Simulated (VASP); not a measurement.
# YbIr (Fm-3m) in VASP: single point with r2SCAN

Aim: the single point of YbIr with r2SCAN.

All numbers are computed with VASP 6.6.1; they aren't measurements. Logs are shortened: lines on timing, memory, paths and dates and some standing lists are left out, and cuts for length are marked.

### Step 1. The cell of the first run

The structure is cubic, space group Fm-3m (No. 225). Conventional cell: a = 4.991 Å, b = 4.991 Å, c = 4.991 Å, α = 90.00°, β = 90.00°, γ = 90.00°. Within 3.3 Å of Yb (site symmetry m-3m) lie 6 Ir at 2.50 Å. Ir (site symmetry m-3m) has 6 Yb at 2.50 Å within 3.3 Å.

### Step 2. Single point, r2SCAN

The input, POSCAR:

```
YbIr
1.0
    0.0000000000      2.4956800000      2.4956800000
    2.4956800000      0.0000000000      2.4956800000
    2.4956800000      2.4956800000      0.0000000000
Yb Ir
1 1
Direct
    0.0000000000      0.0000000000      0.0000000000
    0.5000000000      0.5000000000      0.5000000000
```

The input, INCAR.step1:

```
SYSTEM = YbIr
PREC = Accurate ; ENCUT = 800
ISMEAR = -1 ; SIGMA = 0.1
LREAL = .FALSE. ; LASPH = .TRUE.
NELM = 200 ; NBANDS = 24
GGA = PE ; ALGO = Normal
EDIFF = 1E-5 ; LWAVE = .TRUE.
LCHARG = .FALSE. ; GGA_COMPAT = .FALSE.
LMAXMIX = 6
```

The input, INCAR.step2:

```
SYSTEM = YbIr
PREC = Accurate ; ENCUT = 800
EDIFF = 1E-6 ; ISMEAR = -1
SIGMA = 0.1 ; LREAL = .FALSE.
LASPH = .TRUE. ; NELM = 200
ALGO = Normal ; ISIF = 2
LWAVE = .FALSE. ; LCHARG = .FALSE.
METAGGA = R2SCAN ; LMIXTAU = .TRUE.
NBANDS = 24 ; ISTART = 1
GGA_COMPAT = .FALSE. ; LMAXMIX = 6
```

The input, KPOINTS:

```
Automatic mesh
0
G
  8 8 8
  0 0 0
```

Potentials or basis: VASP PAW PBE potentials, release 64 (Yb, Ir).

The run is started by

```console
$ cat potpaw_PBE.64/Yb/POTCAR potpaw_PBE.64/Ir/POTCAR > POTCAR
$ cp INCAR.step1 INCAR
$ mpirun -np 1 vasp_std > vasp.out
$ cp INCAR.step2 INCAR
$ mpirun -np 1 vasp_std > vasp.out
```

OUTCAR:

```text
SYSTEM = YbIr
   PREC = Accurate
   ENCUT = 800
   EDIFF = 1E-6
   ISMEAR = -1
   LREAL = .FALSE.
   LASPH = .TRUE.
   NELM = 200
   ISIF = 2
   METAGGA = R2SCAN
   ISTART = 1

 ion  position               nearest neighbor table
   1  0.000  0.000  0.000-   2 2.50   2 2.50   2 2.50   2 2.50   2 2.50   2 2.50
   2  0.500  0.500  0.500-   1 2.50   1 2.50   1 2.50   1 2.50   1 2.50   1 2.50

  LATTYP: Found a face centered cubic cell.
 ALAT       =     4.9913600000

  Lattice vectors:

 A1 = (   0.0000000000,   2.4956800000,   2.4956800000)
 A2 = (   2.4956800000,   0.0000000000,   2.4956800000)
 A3 = (   2.4956800000,   2.4956800000,   0.0000000000)

Analysis of symmetry for initial positions (statically):
=====================================================================
 Subroutine PRICEL returns:
 Original cell was already a primitive cell.

 Routine SETGRP: Setting up the symmetry group for a
 face centered cubic supercell.

 Subroutine GETGRP returns: Found 48 space group operations
 (whereof 48 operations were pure point group operations)
 out of a pool of 48 trial point group operations.

The static configuration has the point symmetry O_h .

Analysis of symmetry for dynamics (positions and initial velocities):
=====================================================================
 Subroutine PRICEL returns:
 Original cell was already a primitive cell.

 Routine SETGRP: Setting up the symmetry group for a
 face centered cubic supercell.

 Subroutine GETGRP returns: Found 48 space group operations
 (whereof 48 operations were pure point group operations)
 out of a pool of 48 trial point group operations.

The dynamic configuration has the point symmetry O_h .

 Subroutine INISYM returns: Found 48 space group operations
 (whereof 48 operations are pure point group operations),
 and found     1 'primitive' translations

----------------------------------------------------------------------------------------

                                     Primitive cell

  volume of cell :      31.0883

  direct lattice vectors                    reciprocal lattice vectors
     0.000000000  2.495680000  2.495680000    -0.200346198  0.200346198  0.200346198
     2.495680000  0.000000000  2.495680000     0.200346198 -0.200346198  0.200346198
     2.495680000  2.495680000  0.000000000     0.200346198  0.200346198 -0.200346198
[... 78 lines left out ...]
   ISPIN  =      1    spin polarized calculation?
   LNONCOLLINEAR =      F non collinear calculations
   LSORBIT =      F    spin-orbit coupling
   LASPH  =      T    aspherical Exc in radial PAW
   ENCUT  =  800.0 eV  58.80 Ry    7.67 a.u.   8.14  8.14  8.14*2*pi/ulx,y,z
   NELM   =    200;   NELMIN=  2; NELMDL=  0     # of ELM steps
   EDIFF  = 0.1E-05   stopping-criterion for ELM
   LREAL  =      F    real-space projection
   EDIFFG = 0.1E-04   stopping-criterion for IOM
   NSW    =      0    number of steps for IOM
   IBRION =     -1    ionic relax: 0-MD 1-quasi-New 2-CG
   NFREE  =      0    steps in history (QN), initial steepest desc. (CG)
   ISIF   =      2    stress and relaxation
   ISYM   =      2    0-nonsym 1-usesym 2-fastsym
   POTIM  = 0.5000    time-step for ionic-motion
   TEBEG  =    0.0;   TEEND  =   0.0 temperature during run
   PSTRESS=    0.0 pullay stress
   NELECT =      33.0000    total number of electrons
   NUPDOWN=      -1.0000    fix difference up-down
   EMIN   =  10.00;   EMAX   =-10.00  energy-range for DOS
   EFERMI =   0.00;   METHOD = LEGACY
   ISMEAR =    -1;   SIGMA  =   0.10  broadening in eV -4-tet -1-fermi 0-gaus
   EFERMI_NEDOS =   21; number of points for ismear=-14 and -15
   IALGO  =     38    algorithm
   IMIX   =      4    mixing-type and parameters
     AMIX     =   0.40;   BMIX     =  1.00
     AMIX_MAG =   1.60;   BMIX_MAG =  1.00
  volume/ion in A,a.u.               =      15.54       104.90
  Fermi-wavevector in a.u.,A,eV,Ry     =   1.669990  3.155824 37.944841  2.788867
  Thomas-Fermi vector in A             =   2.755566
   LORBIT       =      0    0 simple, 1 ext, 2 COOP (PROOUT), +10 PAW based schemes
   METAGGA = R2SCAN    functional components
   LHFCALC =     F    Hartree Fock is set to
   AEXX    =    0.0000 exact exchange contribution
   IVDW    =     0    specifies the selected vdW correction
   LEPSILON=     F    determine dielectric tensor
   LRPA    =     F    only Hartree local field effects (RPA)
 non-spin polarized calculation
  energy-cutoff  :      800.00
  volume of cell :       31.09
 maximum number of plane-waves:      1639
 NGX is ok and might be reduce to    36

 number of electron      33.0000004 magnetization

 Free energy of the ion-electron system (eV)
  ---------------------------------------------------
  ext. energy  EPLUGINS =         0.00000000
  ---------------------------------------------------
  free energy    TOTEN  =       -86.21213993 eV

  energy without entropy =      -86.11219505  energy(sigma->0) =      -86.16216749

 E-fermi :   6.1351     XC(G=0): -14.5882

 val. band max:        6.0497021210   @ k =  -0.3750   0.2500   0.0000
 cond. band min:       6.1402554025   @ k =   0.5000   0.1250   0.0000
 fundamental gap:      0.0905532815
 Fermi energy:         6.1350854201

 k-point     1 :       0.0000    0.0000    0.0000
  band No.  band energies     occupation
      1     -46.4590      2.00000
      2     -17.9336      2.00000
      3     -17.9336      2.00000
      4     -17.9336      2.00000
      5      -1.3948      2.00000
      6       1.7366      2.00000
[... 637 lines left out ...]
     23      15.9538      0.00000
     24      21.8421      0.00000

 [... further k-points ...]

------------------------ aborting loop because EDIFF is reached ----------------------------------------

  FORCE on cell =-STRESS in cart. coord.  units (eV):
  Direction    XX          YY          ZZ          XY          YZ          ZX
  --------------------------------------------------------------------------------------
  -------------------------------------------------------------------------------------
  Total       13.0242368     13.0242368     13.0242368      0.0000000     -0.0000000      0.0000000
  in kB      671.2219898    671.2219898    671.2219898      0.0000000     -0.0000000      0.0000000
  external PRESSURE =     671.2219898 kB  Pullay stress =       0.0000000 kB

 VOLUME and BASIS-vectors are now :
 -----------------------------------------------------------------------------
  energy-cutoff  :      800.00
  volume of cell :       31.09
      direct lattice vectors                 reciprocal lattice vectors
     0.000000000  2.495680000  2.495680000    -0.200346198  0.200346198  0.200346198
     2.495680000  0.000000000  2.495680000     0.200346198 -0.200346198  0.200346198
     2.495680000  2.495680000  0.000000000     0.200346198  0.200346198 -0.200346198

 POSITION                                       TOTAL-FORCE (eV/Angst)
 -----------------------------------------------------------------------------------
      0.00000      0.00000      0.00000         0.000000      0.000000     -0.000000
      2.49568      2.49568      2.49568        -0.000000     -0.000000      0.000000
 -----------------------------------------------------------------------------------
    total drift:                               -0.000000      0.000000      0.000000

  FREE ENERGIE OF THE ION-ELECTRON SYSTEM (eV)
  ---------------------------------------------------
  free  energy   TOTEN  =       -86.2121399314 eV

  energy  without entropy=      -86.1121950469  energy(sigma->0) =      -86.16216749
```

Wall time 6.4 min (1 thread of Intel Xeon 8481C, shared host); peak memory 0.28 GiB.

What came out:

| Quantity | Value |
| --- | --- |
| Free energy | -86.2121 eV |
| Pressure | 67.1 GPa |
| Band gap on the k mesh | zero (an odd number of electrons rules out a gap without spin polarisation) |

Levels at points of the mesh, in eV from the Fermi level:
```
           k point  band 13  band 14  band 15  band 16  band 17  band 18  band 19  band 20  band 21  band 22
(0.00, 0.00, 0.00)    -0.86    -0.86    -0.73    -0.73    -0.73     8.73     8.73     8.73     9.27    12.76
(0.50, 0.00, 0.00)    -0.63    -0.28    -0.28     0.32     0.32     1.78     2.63     2.63     7.28     7.28
(0.50, 0.50, 0.00)    -0.86    -0.86    -0.80    -0.80    -0.65     1.99     7.92     8.47     8.47     8.60
```

Caveat: the cell stands under pressure; the PAW data sets were made with another functional, which shifts forces and pressure a little; spin-orbit coupling is left out, which moves the levels of the heavy elements. Spin polarisation is off, so any magnetic state and its effect on volume and gap are missing.

The gap in the log of VASP goes by the Fermi energy; the results here count the filled bands.